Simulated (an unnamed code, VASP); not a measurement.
**One calculation of AlN, two programs**

```
Al N
1.0
     3.11100    0.03111    0.03111
    -1.52856    2.67865    0.01139
     0.04978    0.04978    4.97800
Al N
2 2
Direct
  0.33333 0.66667 0.00000
  0.66667 0.33333 0.50000
  0.33333 0.66667 0.38500
  0.66667 0.33333 0.88500
```

Change from the starting cell: equal xy, yz and zx shear strains of +2 %.

Alike in both runs: task single point; functional PBE; k mesh 11 × 11 × 6; occupations fermi-dirac, width 0.02 eV; no spin polarisation.

|  | VASP | unnamed code |
| --- | --- | --- |
| version | VASP 6.6.1 | unnamed code |
| potentials or method | VASP PAW PBE potentials, release 64 (Al, N), cutoff 520 eV | all-electron LAPW, scalar-relativistic |

VASP gave:

* gap on the k mesh at the Fermi level (eV): 4.13
* pressure (GPa): 3.9
* traceless stress, the component that is largest in VASP (GPa): -3.64
* rms of the force components (eV/Å): 0.178

Task: What did the unnamed code give for the same quantities?

Result: gap on the k mesh at the Fermi level (eV): 4.13; pressure (GPa): 4.1; traceless stress, the component that is largest in VASP (GPa): -3.61; rms of the force components (eV/Å): 0.177.

Atom by atom the forces differ by 0.001 eV/Å (rms over components). The unnamed code ran all-electron here, and VASP with PAW potentials.

Time and hardware:

|  | VASP | unnamed code |
| --- | --- | --- |
| wall time | not given | 105 s |
| run on | 1 core | 1 thread |
| processor | Intel Xeon 6975P-C (Granite Rapids) | Intel Xeon 6975P-C (Granite Rapids) |
| launch command | `mpirun -np 1 vasp_std > vasp.out` | `dft run input.yaml --threads 1 --pin off --max-ram 4096MiB --backend cpu --events-out ev --progress --plain --runs-dir out` |

Each run was timed once on a shared host, so it is rough. A run may also have computed things that aren't shown. The unnamed code was a development build.
